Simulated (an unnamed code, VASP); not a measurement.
Pt: VASP beside the unnamed code

```
Pt
1.0
     0.00000    1.98361    1.98361
     1.98361    0.00000    1.98361
     1.98361    1.98361    0.00000
Pt
1
Direct
  0.00000 0.00000 0.00000
```

Alike in both runs: functional PBE; k mesh 8 × 8 × 8; occupations gaussian, width 0.1 eV; no spin polarisation.

The unnamed code relaxed the structure, and its values are those at the end. VASP's run is a single point on that final structure, the one shown.

|  | VASP | unnamed code |
| --- | --- | --- |
| version | VASP 6.6.1 | unnamed code |
| potentials or method | VASP PAW PBE potentials, release 64 (Pt) | scalar-relativistic, plane waves, PAW |
| plane-wave cutoff (eV) | 500 | 420 |
| valence electrons in the cell | 10 | 18 |

|  | VASP | unnamed code | unnamed code less VASP |
| --- | --- | --- | --- |
| gap on the k mesh at the Fermi level (eV) | none | none | - |
| pressure (GPa) | -0.6 | -0.1 | +0.48 |

A gap of «none» marks a metal or a gap that the smearing closes. With one functional, cell and mesh, what is left measures potentials, basis and numerics. VASP's potentials hold 10 valence electrons a cell and the unnamed code's 18, so a difference there can come from the potentials and not from the codes.

Spin-orbit coupling is off throughout.

Cost of the runs:

|  | VASP | unnamed code |
| --- | --- | --- |
| wall time | not given | 1.1 s |
| run on | 1 core | 4 threads |
| processor | Intel Xeon 8259CL | Arm Neoverse V1 |
| launch command | `mpirun -np 1 vasp_std > vasp.out` | `dft run input.yaml --threads 4 --pin off --max-ram 12288MiB --backend cpu --events-out ev --progress --plain --runs-dir out` |

Each run was timed once on a host shared with other jobs, which can slow it. The unnamed code's time covers its whole relaxation, of 5 steps. The unnamed code was a development build.
